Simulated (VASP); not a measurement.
**MgPd: single point with LDA**

The system is MgPd.

```
Mg Pd
1.0
     3.16000    0.00000    0.00000
     0.00000    3.16000    0.00000
     0.00000    0.00000    3.16000
Mg Pd
1 1
Cartesian
  0.0952 0.2404 0.0219
  1.5527 1.6759 1.5567
```

```json
{
  "Program": "VASP 6.6.1",
  "Task": "single point",
  "Functional": "LDA",
  "Potentials or basis": "VASP PAW LDA potentials, release 64 (Mg, Pd)",
  "Cutoff": "520 eV",
  "k mesh": "6 × 6 × 6",
  "Occupations": "fermi-dirac, width 0.1 eV",
  "Spin": "no spin polarisation"
}
```

```
Pressure               : -4.1 GPa
Largest force          : 0.800 eV/Å
Band gap on the k mesh : zero (bands 6 and 7 overlap by 3.69 eV)
```

Forces in eV/Å, atoms in the order of the input:
```
Mg  -0.507 -0.588 -0.194
Pd   0.507  0.588  0.194
```

Stress tensor (GPa, compression positive):
```
-4.16  1.16  0.39
 1.16 -4.39  0.45
 0.39  0.45 -3.64
```

Levels at points of the mesh, in eV from the Fermi level:
| k point | band 2 | band 3 | band 4 | band 5 | band 6 | band 7 | band 8 | band 9 | band 10 | band 11 |
| --- | --- | --- | --- | --- | --- | --- | --- | --- | --- | --- |
| (0.00, 0.00, 0.00) | -3.98 | -3.97 | -2.00 | -1.96 | -1.96 | 7.00 | 7.06 | 7.12 | 10.03 | 10.06 |
| (0.50, 0.00, 0.00) | -3.62 | -3.34 | -2.75 | -2.73 | -1.88 | -0.21 | 8.70 | 10.42 | 10.47 | 12.76 |
| (0.00, 0.50, 0.00) | -3.62 | -3.33 | -2.75 | -2.73 | -1.89 | -0.21 | 8.70 | 10.41 | 10.45 | 12.84 |
| (0.00, 0.00, 0.50) | -3.61 | -3.35 | -2.75 | -2.74 | -1.87 | -0.23 | 8.70 | 10.47 | 10.49 | 12.66 |
| (0.50, 0.50, 0.00) | -3.67 | -2.65 | -2.62 | -1.26 | -0.17 | -0.12 | 2.70 | 5.23 | 13.22 | 14.15 |
| (0.00, 0.50, 0.50) | -3.65 | -2.64 | -2.62 | -1.27 | -0.16 | -0.13 | 2.68 | 5.23 | 13.27 | 14.02 |
| (0.50, 0.00, 0.50) | -3.64 | -2.63 | -2.62 | -1.27 | -0.15 | -0.14 | 2.68 | 5.23 | 13.30 | 13.96 |
| (0.50, 0.50, 0.50) | -4.14 | -4.13 | -1.22 | -1.22 | 3.46 | 3.49 | 3.50 | 5.97 | 7.24 | 7.25 |

Wall time 20 s on 1 thread of AMD EPYC 7R13 Processor (Zen 3), on a shared host, peak memory 0.14 GiB.

Caveat: the cell stands under tension.
